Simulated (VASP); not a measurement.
# CaO in VASP: single point with r2SCAN

Aim: the single point of CaO with r2SCAN.

Program: VASP 6.6.1. These are calculated values, not measurements. Logs are shortened: lines on timing, memory, paths and dates and some standing lists are left out, and cuts for length are marked.

### Step 1. The cell of the first run

The cell holds a slab with vacuum, 4 atoms: a = 3.403 Å, b = 3.403 Å, c = 19.168 Å, α = 90.00°, β = 90.00°, γ = 60.00°.

### Step 2. Single point, r2SCAN

File POSCAR:

```
CaO
1.0
    3.4033050000      0.0000000000      0.0000000000
    1.7016525000      2.9473485868      0.0000000000
    0.0000000000      0.0000000000     19.1681803445
Ca O
2 2
Direct
    0.0000000000      0.0000000000      0.3912734472
    0.3333333333      0.3333333333      0.5362421843
    0.6666666667      0.6666666667      0.4637578157
    0.0000000000      0.0000000000      0.6087265528
```

File INCAR.step1:

```
SYSTEM = CaO
PREC = Accurate
ENCUT = 580
ISMEAR = 0
SIGMA = 0.1
LREAL = .FALSE.
LASPH = .TRUE.
NELM = 120
LDIPOL = .TRUE.
IDIPOL = 3
DIPOL = 0.5 0.5 0.500
NBANDS = 24
GGA = PE
ALGO = Normal
EDIFF = 1E-5
LWAVE = .TRUE.
LCHARG = .FALSE.
GGA_COMPAT = .FALSE.
NELMDL = -8
```

File INCAR.step2:

```
SYSTEM = CaO
PREC = Accurate
ENCUT = 580
EDIFF = 1E-6
ISMEAR = 0
SIGMA = 0.1
LREAL = .FALSE.
LASPH = .TRUE.
NELM = 120
ALGO = Normal
ISIF = 2
LWAVE = .FALSE.
LCHARG = .FALSE.
LDIPOL = .TRUE.
IDIPOL = 3
DIPOL = 0.5 0.5 0.500
METAGGA = R2SCAN
LMIXTAU = .TRUE.
NBANDS = 24
ISTART = 1
GGA_COMPAT = .FALSE.
```

File KPOINTS:

```
Automatic mesh
0
G
  5 5 1
  0 0 0
```

Potentials or basis: VASP PAW PBE potentials, release 64 (Ca_sv, O).

The run is started by

```console
$ cat potpaw_PBE.64/Ca_sv/POTCAR potpaw_PBE.64/O/POTCAR > POTCAR
$ cp INCAR.step1 INCAR
$ mpirun -np 1 vasp_std > vasp.out
$ cp INCAR.step2 INCAR
$ mpirun -np 1 vasp_std > vasp.out
```

OUTCAR:

```text
SYSTEM = CaO
   PREC = Accurate
   ENCUT = 580
   EDIFF = 1E-6
   ISMEAR = 0
   LREAL = .FALSE.
   LASPH = .TRUE.
   NELM = 120
   ISIF = 2
   METAGGA = R2SCAN
   ISTART = 1

 ion  position               nearest neighbor table
   1  0.000  0.000  0.391-   3 2.41   3 2.41   3 2.41
   2  0.333  0.333  0.536-   4 2.41   4 2.41   4 2.41   3 2.41   3 2.41   3 2.41
   3  0.667  0.667  0.464-   1 2.41   1 2.41   1 2.41   2 2.41   2 2.41   2 2.41
   4  0.000  0.000  0.609-   2 2.41   2 2.41   2 2.41

  LATTYP: Found a hexagonal cell.
 ALAT       =     3.4033050000
 C/A-ratio  =     5.6322252471

  Lattice vectors:

 A1 = (  -1.7016525000,  -2.9473485868,   0.0000000000)
 A2 = (   3.4033050000,   0.0000000000,   0.0000000000)
 A3 = (   0.0000000000,   0.0000000000,  19.1681803445)

Analysis of symmetry for initial positions (statically):
=====================================================================
 Subroutine PRICEL returns:
 Original cell was already a primitive cell.

 Routine SETGRP: Setting up the symmetry group for a
 hexagonal supercell.

 Subroutine GETGRP returns: Found  6 space group operations
 (whereof  6 operations were pure point group operations)
 out of a pool of 24 trial point group operations.

The static configuration has the point symmetry C_3v.

Analysis of symmetry for dynamics (positions and initial velocities):
=====================================================================
 Subroutine PRICEL returns:
 Original cell was already a primitive cell.

 Routine SETGRP: Setting up the symmetry group for a
 hexagonal supercell.

 Subroutine GETGRP returns: Found  6 space group operations
 (whereof  6 operations were pure point group operations)
 out of a pool of 24 trial point group operations.

The dynamic configuration has the point symmetry C_3v.

 Subroutine INISYM returns: Found  6 space group operations
 (whereof  6 operations are pure point group operations),
 and found     1 'primitive' translations

----------------------------------------------------------------------------------------

                                     Primitive cell

  volume of cell :     192.2708

  direct lattice vectors                    reciprocal lattice vectors
     3.403305000  0.000000000  0.000000000     0.293832025 -0.169643999  0.000000000
     1.701652500  2.947348587  0.000000000     0.000000000  0.339287998  0.000000000
     0.000000000  0.000000000 19.168180345     0.000000000  0.000000000  0.052169793

  length of vectors
     3.403305000  3.403305000 19.168180345     0.339287998  0.339287998  0.052169793

  position of ions in fractional coordinates (direct lattice)
     0.000000000  0.000000000  0.391273447
     0.333333333  0.333333333  0.536242184
     0.666666667  0.666666667  0.463757816
     0.000000000  0.000000000  0.608726553

  ion indices of the primitive-cell ions
   primitive index   ion index
                 1           1
                 2           2
                 3           3
                 4           4

----------------------------------------------------------------------------------------

 KPOINTS: Automatic mesh

Automatic generation of k-mesh.
 Grid dimensions read from file:
 generate k-points for:    5    5    1

 Generating k-lattice:

  Cartesian coordinates                     Fractional coordinates (reciprocal lattice)
     0.058766405 -0.033928800  0.000000000     0.200000000  0.000000000  0.000000000
     0.000000000  0.067857600  0.000000000     0.000000000  0.200000000  0.000000000
     0.000000000  0.000000000  0.052169793     0.000000000  0.000000000  1.000000000

  Length of vectors
     0.067857600  0.067857600  0.052169793

  Shift w.r.t. Gamma in fractional coordinates (k-lattice)
     0.000000000  0.000000000  0.000000000

 Subroutine IBZKPT returns following result:
 ===========================================

 Found      5 irreducible k-points:

 Following reciprocal coordinates:
            Coordinates               Weight
  0.000000  0.000000  0.000000      1.000000
  0.200000  0.000000  0.000000      6.000000
  0.400000  0.000000  0.000000      6.000000
  0.400000  0.200000  0.000000      6.000000
 -0.400000  0.200000  0.000000      6.000000
   k-points           NKPTS =      5   k-points in BZ     NKDIM =      5   number of bands    NBANDS=     24
   number of dos      NEDOS =    301   number of ions     NIONS =      4
   total plane-waves  NPLWV = 125440
   dimension x,y,z NGX =    28 NGY =   28 NGZ =  160
   dimension x,y,z NGXF=    56 NGYF=   56 NGZF=  320
   ions per type =               2   2
   NGX,Y,Z   is equivalent  to a cutoff of  13.68, 13.68, 13.88 a.u.
   NGXF,Y,Z  is equivalent  to a cutoff of  27.36, 27.36, 27.75 a.u.
 SYSTEM =  CaO
   PREC   = accura    normal or accurate (medium, high low for compatibility)
   ISTART =      1    job   : 0-new  1-cont  2-samecut
   ICHARG =      0    charge: 1-file 2-atom 10-const
   ISPIN  =      1    spin polarized calculation?
   LNONCOLLINEAR =      F non collinear calculations
   LSORBIT =      F    spin-orbit coupling
   LASPH  =      T    aspherical Exc in radial PAW
   ENCUT  =  580.0 eV  42.63 Ry    6.53 a.u.   6.68  6.68 37.64*2*pi/ulx,y,z
   NELM   =    120;   NELMIN=  2; NELMDL=  0     # of ELM steps
   EDIFF  = 0.1E-05   stopping-criterion for ELM
   LREAL  =      F    real-space projection
   EDIFFG = 0.1E-04   stopping-criterion for IOM
   NSW    =      0    number of steps for IOM
   IBRION =     -1    ionic relax: 0-MD 1-quasi-New 2-CG
   NFREE  =      0    steps in history (QN), initial steepest desc. (CG)
   ISIF   =      2    stress and relaxation
   ISYM   =      2    0-nonsym 1-usesym 2-fastsym
   POTIM  = 0.5000    time-step for ionic-motion
   TEBEG  =    0.0;   TEEND  =   0.0 temperature during run
   PSTRESS=    0.0 pullay stress
   NELECT =      32.0000    total number of electrons
   NUPDOWN=      -1.0000    fix difference up-down
   EMIN   =  10.00;   EMAX   =-10.00  energy-range for DOS
   EFERMI =   0.00;   METHOD = LEGACY
   ISMEAR =     0;   SIGMA  =   0.10  broadening in eV -4-tet -1-fermi 0-gaus
   EFERMI_NEDOS =   21; number of points for ismear=-14 and -15
   IALGO  =     38    algorithm
   IMIX   =      4    mixing-type and parameters
     AMIX     =   0.40;   BMIX     =  1.00
     AMIX_MAG =   1.60;   BMIX_MAG =  1.00
  volume/ion in A,a.u.               =      48.07       324.38
  Fermi-wavevector in a.u.,A,eV,Ry     =   0.900507  1.701711 11.033138  0.810913
  Thomas-Fermi vector in A             =   2.023473
   LORBIT       =      0    0 simple, 1 ext, 2 COOP (PROOUT), +10 PAW based schemes
   METAGGA = R2SCAN    functional components
   LHFCALC =     F    Hartree Fock is set to
   AEXX    =    0.0000 exact exchange contribution
   IVDW    =     0    specifies the selected vdW correction
   LEPSILON=     F    determine dielectric tensor
   LRPA    =     F    only Hartree local field effects (RPA)
 non-spin polarized calculation
 Gauss-broadening in eV      SIGMA  =   0.10
  energy-cutoff  :      580.00
  volume of cell :      192.27
 maximum number of plane-waves:      6147
   NGX = 13   NGY = 13   NGZ = 75

 number of electron      32.0000001 magnetization

 dipolmoment           0.000000      0.000000      0.331921 electrons x Angstroem

 Free energy of the ion-electron system (eV)
  ---------------------------------------------------
  ext. energy  EPLUGINS =         0.00000000
  ---------------------------------------------------
  free energy    TOTEN  =       -32.81252689 eV

  energy without entropy =      -32.76963656  energy(sigma->0) =      -32.79108173

 E-fermi :  -3.5853     XC(G=0):  -4.1691

 val. band max:       -3.6175671851   @ k =   0.4000   0.0000   0.0000
 cond. band min:      -3.5523142124   @ k =   0.4000   0.2000   0.0000
 fundamental gap:      0.0652529727
 Fermi energy:        -3.5852755479

 k-point     1 :       0.0000    0.0000    0.0000
  band No.  band energies     occupation
      1     -47.0837      2.00000
      2     -43.6874      2.00000
      3     -27.3501      2.00000
      4     -27.0509      2.00000
      5     -27.0509      2.00000
      6     -24.3600      2.00000
[... 16 lines left out ...]
     23       1.2802      0.00000
     24       1.2802      0.00000

 k-point     2 :       0.2000    0.0000    0.0000
  band No.  band energies     occupation
      1     -47.0635      2.00000
      2     -43.6651      2.00000
      3     -27.3395      2.00000
      4     -27.1944      2.00000
      5     -27.0864      2.00000
      6     -24.2749      2.00000
[... 16 lines left out ...]
     23       1.4581      0.00000
     24       2.0956      0.00000

 k-point     3 :       0.4000    0.0000    0.0000
  band No.  band energies     occupation
      1     -47.0306      2.00000
      2     -43.6287      2.00000
      3     -27.5594      2.00000
      4     -27.1661      2.00000
      5     -27.1432      2.00000
      6     -24.4916      2.00000
[... 16 lines left out ...]
     23       1.9808      0.00000
     24       2.8086      0.00000

 k-point     4 :       0.4000    0.2000    0.0000
  band No.  band energies     occupation
      1     -47.0369      2.00000
      2     -43.6357      2.00000
      3     -27.4643      2.00000
      4     -27.1965      2.00000
      5     -27.1665      2.00000
      6     -24.3507      2.00000
[... 16 lines left out ...]
     23       2.0911      0.00000
     24       2.7206      0.00000

 k-point     5 :      -0.4000    0.2000    0.0000
  band No.  band energies     occupation
      1     -47.0204      2.00000
      2     -43.6174      2.00000
      3     -27.5428      2.00000
      4     -27.2699      2.00000
      5     -27.1373      2.00000
      6     -24.4473      2.00000
[... 16 lines left out ...]
     23       2.7666      0.00000
     24       3.3356      0.00000

------------------------ aborting loop because EDIFF is reached ----------------------------------------

 vacuum level on the upper side and lower side of the slab       (xc-potential included)         2.893        -2.941

  FORCE on cell =-STRESS in cart. coord.  units (eV):
  Direction    XX          YY          ZZ          XY          YZ          ZX
  --------------------------------------------------------------------------------------
  -------------------------------------------------------------------------------------
  Total        0.7328015      0.7328015     -3.2158038      0.0000000     -0.0000000      0.0000000
  in kB        6.1063779      6.1063779    -26.7970422      0.0000000     -0.0000000      0.0000000
  external PRESSURE =      -4.8614288 kB  Pullay stress =       0.0000000 kB

 VOLUME and BASIS-vectors are now :
 -----------------------------------------------------------------------------
  energy-cutoff  :      580.00
  volume of cell :      192.27
      direct lattice vectors                 reciprocal lattice vectors
     3.403305000  0.000000000  0.000000000     0.293832025 -0.169643999  0.000000000
     1.701652500  2.947348587  0.000000000     0.000000000  0.339287998  0.000000000
     0.000000000  0.000000000 19.168180345     0.000000000  0.000000000  0.052169793

 POSITION                                       TOTAL-FORCE (eV/Angst)
 -----------------------------------------------------------------------------------
      0.00000      0.00000      7.50000        -0.000000     -0.000000      1.211700
      1.70165      0.98245     10.27879         0.000000      0.000000      3.546298
      3.40331      1.96490      8.88939        -0.000000      0.000000     -2.443578
      0.00000      0.00000     11.66818        -0.000000      0.000000     -2.314420
 -----------------------------------------------------------------------------------
    total drift:                                0.000000      0.000000     -0.000025

  FREE ENERGIE OF THE ION-ELECTRON SYSTEM (eV)
  ---------------------------------------------------
  free  energy   TOTEN  =       -32.8125268917 eV

  energy  without entropy=      -32.7696365595  energy(sigma->0) =      -32.79108173

 vacuum level on the upper side and lower side of the slab         6.263         0.279
```

Wall time 5.3 min (1 thread of Intel Xeon 8481C, shared host); peak memory 0.4 GiB.

What came out:

* Free energy: -32.8125 eV
* Largest force: 3.546 eV/Å
* Band gap on the k mesh: zero (bands 16 and 17 overlap by 0.08 eV)

Forces in eV/Å, atoms in the order of the input:
```
Ca   0.000  0.000  1.212
Ca   0.000  0.000  3.546
O    0.000  0.000 -2.444
O    0.000  0.000 -2.314
```

Caveat: the k points lie up to 0.43 Å⁻¹ apart; the PAW data sets were made with another functional, which shifts forces and pressure a little.

The gap in the log of VASP goes by the Fermi energy; the results here count the filled bands.